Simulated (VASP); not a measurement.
# In7GaAs8 (P1) in VASP: settings compared

Aim: see how the results for In7GaAs8 move with the level of theory and the settings. Levels: PBEsol, HSE06. Tasks: single point, relaxation of volume and atoms at fixed shape.

Everything below comes from runs of VASP 6.6.1. Logs are shortened: lines on timing, memory, paths and dates and some standing lists are left out, and cuts for length are marked.

## 1. The cell of the first run

The typed cell holds 64 atoms: a = 12.067 Å, b = 12.067 Å, c = 12.067 Å, α = 90.00°, β = 90.00°, γ = 90.00°.

## 2. Single point, PBEsol

Contents of INCAR:

```
SYSTEM = In7GaAs8
PREC = Accurate ; ENCUT = 520
EDIFF = 1E-7 ; ISMEAR = -1
SIGMA = 0.05 ; LREAL = Auto
LASPH = .TRUE. ; NELM = 60
ALGO = Normal ; ISIF = 2
LWAVE = .FALSE. ; LCHARG = .FALSE.
GGA = PS ; NBANDS = 326
ISYM = 0 ; LUSENCCL = .FALSE.
```

Contents of KPOINTS:

```
Automatic mesh
0
Gamma
  1 1 1
  0.25 0.25 0.25
```

Contents of POSCAR:

```
In7GaAs8
1.0
   12.0669229275      0.0000000000      0.0000000000
    0.0000000000     12.0669229275      0.0000000000
    0.0000000000      0.0000000000     12.0669229275
In As Ga
28 32 4
Direct
    0.0002810000      0.0024320000      0.9980500000
    0.9986590000      0.0054750000      0.5028980000
    0.0000400000      0.4984520000      0.9976560000
    0.9980740000      0.4968570000      0.5018060000
    0.5007200000      0.0013460000      0.9997080000
    0.5021880000      0.0023680000      0.5008550000
    0.4996630000      0.5005350000      0.0000730000
    0.5022490000      0.4987380000      0.5003420000
    0.2478530000      0.2523190000      0.9994820000
    0.2477700000      0.2532370000      0.4999530000
    0.2503710000      0.7477180000      0.0023670000
    0.2508400000      0.7480780000      0.4973390000
    0.7524590000      0.2532750000      0.9955910000
    0.7504860000      0.7477320000      0.9974730000
    0.7499840000      0.7481210000      0.5023620000
    0.2504810000      0.0002650000      0.2501660000
    0.2482430000      0.0024040000      0.7502560000
    0.2470870000      0.4973410000      0.7501950000
    0.7508880000      0.0028690000      0.2515150000
    0.7530700000      0.0050280000      0.7481140000
    0.7504350000      0.4978490000      0.2527600000
    0.0005450000      0.2527540000      0.2531630000
    0.0029480000      0.7486220000      0.2500010000
    0.9980550000      0.7474830000      0.7502320000
    0.5005260000      0.2526560000      0.2522470000
    0.5050850000      0.2525640000      0.7481090000
    0.4986500000      0.7478590000      0.2505540000
    0.5033090000      0.7482000000      0.7500060000
    0.1240080000      0.1258700000      0.1263930000
    0.1185530000      0.1345780000      0.6311720000
    0.1304560000      0.6170130000      0.1297230000
    0.1245400000      0.6243590000      0.6241770000
    0.6260720000      0.1285310000      0.1230960000
    0.6325580000      0.1321710000      0.6184620000
    0.6259630000      0.6237260000      0.1261120000
    0.6324170000      0.6168960000      0.6311100000
    0.3697760000      0.3808080000      0.1302340000
    0.3753590000      0.3753480000      0.6253010000
    0.3758500000      0.8752580000      0.1248420000
    0.3757910000      0.8747670000      0.6246670000
    0.8755130000      0.3753670000      0.1253330000
    0.8696520000      0.3690620000      0.6291280000
    0.8758770000      0.8748610000      0.1239260000
    0.8754600000      0.8752280000      0.6251290000
    0.3739500000      0.1258990000      0.3763900000
    0.3770030000      0.1282710000      0.8741210000
    0.3704950000      0.6165830000      0.3691280000
    0.3737300000      0.6241020000      0.8736830000
    0.8698390000      0.1340010000      0.3822590000
    0.8819970000      0.1322600000      0.8685890000
    0.8755840000      0.6248250000      0.3757430000
    0.8687060000      0.6163260000      0.8675830000
    0.1307760000      0.3831020000      0.3695700000
    0.1162830000      0.3676500000      0.8669710000
    0.1237390000      0.8778270000      0.3770100000
    0.1245320000      0.8728070000      0.8757120000
    0.6326910000      0.3687670000      0.3831690000
    0.6305920000      0.3826570000      0.8695380000
    0.6248350000      0.8737550000      0.3755240000
    0.6273490000      0.8777610000      0.8734320000
    0.7520820000      0.2518320000      0.5030640000
    0.2503580000      0.4994600000      0.2491260000
    0.7516830000      0.4949480000      0.7478290000
    0.9951420000      0.2518650000      0.7471680000
```

Potentials or basis: VASP PAW PBE potentials, release 64 (In_d, As, Ga_d).

Launch:

```
cat potpaw_PBE.64/In_d/POTCAR potpaw_PBE.64/As/POTCAR potpaw_PBE.64/Ga_d/POTCAR > POTCAR
mpirun -np 1 vasp_std > vasp.out
```

OUTCAR:

```text
SYSTEM = In7GaAs8
   PREC = Accurate
   ENCUT = 520
   EDIFF = 1E-7
   ISMEAR = -1
   LREAL = Auto
   LASPH = .TRUE.
   NELM = 60
   ISIF = 2
   GGA = PS
   ISYM = 0

 ion  position               nearest neighbor table
   1  0.000  0.002  0.998-  29 2.62  56 2.62  43 2.63  50 2.63
   2  0.999  0.005  0.503-  44 2.62  30 2.63  49 2.63  55 2.64
   3  0.000  0.498  0.998-  41 2.61  54 2.64  52 2.65  31 2.66
   4  0.998  0.497  0.502-  32 2.62  51 2.62  53 2.64  42 2.67
   5  0.501  0.001  1.000-  33 2.62  39 2.62  46 2.62  60 2.62
   6  0.502  0.002  0.501-  45 2.62  59 2.62  40 2.63  34 2.63
[... 56 lines left out ...]
  63  0.752  0.495  0.748-  58 2.48  36 2.49  52 2.50  42 2.53
  64  0.995  0.252  0.747-  50 2.47  54 2.49  30 2.49  42 2.51

IMPORTANT INFORMATION: All symmetrisations will be switched off!
NOSYMM: (Re-)initialisation of all symmetry stuff for point group C_1.

----------------------------------------------------------------------------------------

                                     Primitive cell

  volume of cell :    1757.0722

  direct lattice vectors                    reciprocal lattice vectors
    12.066922928  0.000000000  0.000000000     0.082871168  0.000000000  0.000000000
     0.000000000 12.066922928  0.000000000     0.000000000  0.082871168  0.000000000
     0.000000000  0.000000000 12.066922928     0.000000000  0.000000000  0.082871168

  length of vectors
    12.066922928 12.066922928 12.066922928     0.082871168  0.082871168  0.082871168

  position of ions in fractional coordinates (direct lattice)
     0.000281000  0.002432000  0.998050000
     0.998659000  0.005475000  0.502898000
     0.000040000  0.498452000  0.997656000
     0.998074000  0.496857000  0.501806000
     0.500720000  0.001346000  0.999708000
     0.502188000  0.002368000  0.500855000
[... 56 lines left out ...]
     0.751683000  0.494948000  0.747829000
     0.995142000  0.251865000  0.747168000

  ion indices of the primitive-cell ions
   primitive index   ion index
                 1           1
                 2           2
                 3           3
                 4           4
                 5           5
                 6           6
[... 56 lines left out ...]
                63          63
                64          64

----------------------------------------------------------------------------------------

 KPOINTS: Automatic mesh

Automatic generation of k-mesh.
 Grid dimensions read from file:
 generate k-points for:    1    1    1

 Generating k-lattice:

  Cartesian coordinates                     Fractional coordinates (reciprocal lattice)
     0.082871168  0.000000000  0.000000000     1.000000000  0.000000000  0.000000000
     0.000000000  0.082871168  0.000000000     0.000000000  1.000000000  0.000000000
     0.000000000  0.000000000  0.082871168     0.000000000  0.000000000  1.000000000

  Length of vectors
     0.082871168  0.082871168  0.082871168

  Shift w.r.t. Gamma in fractional coordinates (k-lattice)
     0.250000000  0.250000000  0.250000000

 Subroutine IBZKPT returns following result:
 ===========================================

 Found      4 irreducible k-points:

 Following reciprocal coordinates:
            Coordinates               Weight
  0.250000  0.250000  0.250000      2.000000
 -0.250000  0.250000  0.250000      2.000000
 -0.250000 -0.250000  0.250000      2.000000
  0.250000 -0.250000  0.250000      2.000000
   k-points           NKPTS =      4   k-points in BZ     NKDIM =      4   number of bands    NBANDS=    326
   number of dos      NEDOS =    301   number of ions     NIONS =     64
   total plane-waves  NPLWV = 729000
   dimension x,y,z NGX =    90 NGY =   90 NGZ =   90
   dimension x,y,z NGXF=   180 NGYF=  180 NGZF=  180
   ions per type =              28  32   4
   NGX,Y,Z   is equivalent  to a cutoff of  12.40, 12.40, 12.40 a.u.
   NGXF,Y,Z  is equivalent  to a cutoff of  24.80, 24.80, 24.80 a.u.
 SYSTEM =  In7GaAs8
   PREC   = accura    normal or accurate (medium, high low for compatibility)
   ISTART =      0    job   : 0-new  1-cont  2-samecut
   ICHARG =      2    charge: 1-file 2-atom 10-const
   ISPIN  =      1    spin polarized calculation?
   LNONCOLLINEAR =      F non collinear calculations
   LSORBIT =      F    spin-orbit coupling
   LASPH  =      T    aspherical Exc in radial PAW
   ENCUT  =  520.0 eV  38.22 Ry    6.18 a.u.  22.44 22.44 22.44*2*pi/ulx,y,z
   NELM   =     60;   NELMIN=  2; NELMDL= -5     # of ELM steps
   EDIFF  = 0.1E-06   stopping-criterion for ELM
   LREAL  =      T    real-space projection
   EDIFFG = 0.1E-05   stopping-criterion for IOM
   NSW    =      0    number of steps for IOM
   IBRION =     -1    ionic relax: 0-MD 1-quasi-New 2-CG
   NFREE  =      0    steps in history (QN), initial steepest desc. (CG)
   ISIF   =      2    stress and relaxation
   ISYM   =      0    0-nonsym 1-usesym 2-fastsym
   POTIM  = 0.5000    time-step for ionic-motion
   TEBEG  =    0.0;   TEEND  =   0.0 temperature during run
   PSTRESS=    0.0 pullay stress
   NELECT =     576.0000    total number of electrons
   NUPDOWN=      -1.0000    fix difference up-down
   EMIN   =  10.00;   EMAX   =-10.00  energy-range for DOS
   EFERMI =   0.00;   METHOD = LEGACY
   ISMEAR =    -1;   SIGMA  =   0.05  broadening in eV -4-tet -1-fermi 0-gaus
   EFERMI_NEDOS =   21; number of points for ismear=-14 and -15
   IALGO  =     38    algorithm
   IMIX   =      4    mixing-type and parameters
     AMIX     =   0.40;   BMIX     =  1.00
     AMIX_MAG =   1.60;   BMIX_MAG =  1.00
  volume/ion in A,a.u.               =      27.45       185.27
  Fermi-wavevector in a.u.,A,eV,Ry     =   1.128806  2.133133 17.336569  1.274202
  Thomas-Fermi vector in A             =   2.265497
   LORBIT       =      0    0 simple, 1 ext, 2 COOP (PROOUT), +10 PAW based schemes
   GGA     = PS    functional components
   LHFCALC =     F    Hartree Fock is set to
   AEXX    =    0.0000 exact exchange contribution
   IVDW    =     0    specifies the selected vdW correction
   LEPSILON=     F    determine dielectric tensor
   LRPA    =     F    only Hartree local field effects (RPA)
 non-spin polarized calculation
  energy-cutoff  :      520.00
  volume of cell :     1757.07
 maximum number of plane-waves:     47327
 NGX is ok and might be reduce to    90

 number of electron     575.9999975 magnetization

 Free energy of the ion-electron system (eV)
  ---------------------------------------------------
  ext. energy  EPLUGINS =         0.00000000
  ---------------------------------------------------
  free energy    TOTEN  =      -273.58758218 eV

  energy without entropy =     -273.58748745  energy(sigma->0) =     -273.58753481

 E-fermi :   4.5072     XC(G=0):  -9.2672

 val. band max:        3.9727036543   @ k =  -0.2500  -0.2500   0.2500
 cond. band min:       4.9731818126   @ k =  -0.2500  -0.2500   0.2500
 fundamental gap:      1.0004781583
 Fermi energy:         4.5072403710

 k-point     1 :       0.2500    0.2500    0.2500
  band No.  band energies     occupation
      1     -10.6484      2.00000
      2     -10.6404      2.00000
      3     -10.6388      2.00000
      4     -10.6244      2.00000
      5     -10.6241      2.00000
      6     -10.6218      2.00000
[... 292 lines left out ...]
    299       6.0852      0.00000
    300       6.2187      0.00000

 k-point     2 :      -0.2500    0.2500    0.2500
  band No.  band energies     occupation
      1     -10.6484      2.00000
      2     -10.6404      2.00000
      3     -10.6387      2.00000
      4     -10.6244      2.00000
      5     -10.6241      2.00000
      6     -10.6218      2.00000
[... 292 lines left out ...]
    299       6.0741      0.00000
    300       6.2380      0.00000

 k-point     3 :      -0.2500   -0.2500    0.2500
  band No.  band energies     occupation
      1     -10.6484      2.00000
      2     -10.6404      2.00000
      3     -10.6388      2.00000
      4     -10.6244      2.00000
      5     -10.6241      2.00000
      6     -10.6218      2.00000
[... 292 lines left out ...]
    299       6.0925      0.00000
    300       6.2301      0.00000

 k-point     4 :       0.2500   -0.2500    0.2500
  band No.  band energies     occupation
      1     -10.6484      2.00000
      2     -10.6404      2.00000
      3     -10.6388      2.00000
      4     -10.6244      2.00000
      5     -10.6241      2.00000
      6     -10.6218      2.00000
[... 292 lines left out ...]
    299       6.0868      0.00000
    300       6.2167      0.00000
 [bands above 300 left out]

------------------------ aborting loop because EDIFF is reached ----------------------------------------

  FORCE on cell =-STRESS in cart. coord.  units (eV):
  Direction    XX          YY          ZZ          XY          YZ          ZX
  --------------------------------------------------------------------------------------
  -------------------------------------------------------------------------------------
  Total        0.7991200      0.7353142      0.7209060      0.2997346      0.0945291      0.0428067
  in kB        0.7286735      0.6704924      0.6573545      0.2733114      0.0861959      0.0390331
  external PRESSURE =       0.6855068 kB  Pullay stress =       0.0000000 kB

 VOLUME and BASIS-vectors are now :
 -----------------------------------------------------------------------------
  energy-cutoff  :      520.00
  volume of cell :     1757.07
      direct lattice vectors                 reciprocal lattice vectors
    12.066922928  0.000000000  0.000000000     0.082871168  0.000000000  0.000000000
     0.000000000 12.066922928  0.000000000     0.000000000  0.082871168  0.000000000
     0.000000000  0.000000000 12.066922928     0.000000000  0.000000000  0.082871168

 POSITION                                       TOTAL-FORCE (eV/Angst)
 -----------------------------------------------------------------------------------
      0.00339      0.02935     12.04339         0.000956     -0.014515     -0.012641
     12.05074      0.06607      6.06843        -0.017430     -0.007333     -0.002836
      0.00048      6.01478     12.03864         0.006078     -0.020274     -0.038295
     12.04368      5.99554      6.05525        -0.006501     -0.018728      0.005279
      6.04215      0.01624     12.06340         0.007200     -0.010214     -0.013895
      6.05986      0.02857      6.04378         0.009668      0.006238     -0.007939
[... 56 lines left out ...]
      9.07050      5.97250      9.02399         0.036062      0.004777     -0.025349
     12.00830      3.03924      9.01602         0.007842      0.024785     -0.015781
 -----------------------------------------------------------------------------------
    total drift:                                0.006809     -0.031826     -0.016821

  FREE ENERGIE OF THE ION-ELECTRON SYSTEM (eV)
  ---------------------------------------------------
  free  energy   TOTEN  =      -273.5875821812 eV

  energy  without entropy=     -273.5874874478  energy(sigma->0) =     -273.58753481
```

Wall time 5.7 min (1 × NVIDIA H100 80GB with 1 thread of AMD EPYC 7R13 (Zen 3), shared host); peak memory 2.8 GiB.

What came out:

- Free energy: -273.5876 eV
- Pressure: 0.1 GPa
- Largest force: 0.057 eV/Å
- Band gap on the k mesh: 1.00 eV

Forces in eV/Å, atoms in the order of the input:
```
In   0.001 -0.015 -0.013
In  -0.017 -0.007 -0.003
In   0.006 -0.020 -0.038
In  -0.007 -0.019  0.005
In   0.007 -0.010 -0.014
In   0.010  0.006 -0.008
In  -0.037  0.043 -0.005
In   0.021 -0.018  0.000
In  -0.013  0.013  0.003
In   0.001 -0.012 -0.012
In  -0.012 -0.009 -0.022
In   0.006 -0.002  0.016
In  -0.009  0.000 -0.008
In   0.008 -0.018  0.004
In  -0.009 -0.008 -0.031
In  -0.015 -0.006 -0.002
In  -0.010 -0.024 -0.008
In  -0.022  0.008 -0.009
In   0.005 -0.031  0.013
In   0.003 -0.023 -0.026
In  -0.016  0.009 -0.001
In   0.014 -0.006 -0.035
In  -0.039 -0.003 -0.012
In  -0.003 -0.029  0.005
In  -0.001 -0.014  0.015
In  -0.012  0.016 -0.031
In  -0.008 -0.020 -0.005
In  -0.040 -0.010 -0.015
As   0.020  0.010  0.010
As  -0.023  0.007  0.000
As   0.002  0.004 -0.020
As   0.004  0.001  0.021
As   0.015  0.006  0.022
As  -0.022 -0.015 -0.006
As   0.006  0.023  0.011
As  -0.015  0.000 -0.012
As  -0.013  0.013 -0.009
As  -0.001 -0.005  0.010
As  -0.003  0.004  0.017
As   0.014  0.011  0.007
As   0.003 -0.007  0.013
As   0.003  0.005  0.028
As   0.007  0.007  0.018
As   0.003  0.014  0.009
As   0.021  0.021  0.000
As   0.000 -0.008  0.005
As   0.015  0.019  0.011
As   0.018  0.001  0.022
As  -0.015 -0.002  0.008
As  -0.003  0.004  0.006
As   0.007  0.004  0.003
As   0.025  0.015  0.015
As  -0.005 -0.016  0.006
As   0.023  0.031  0.026
As   0.014  0.003 -0.016
As   0.013  0.009  0.006
As  -0.012 -0.008 -0.014
As  -0.001 -0.013  0.014
As   0.013 -0.001  0.019
As  -0.009  0.012  0.006
Ga   0.021  0.023  0.039
Ga   0.016  0.005  0.000
Ga   0.036  0.005 -0.025
Ga   0.008  0.025 -0.016
```

Caveat: the PAW data sets were made with another functional, which shifts forces and pressure a little; spin-orbit coupling is left out, which moves the levels of the heavy elements; a shifted mesh leaves out Γ, where band edges can lie. A k mesh can miss the band edges.

(Part 1 of 3 ends here.)
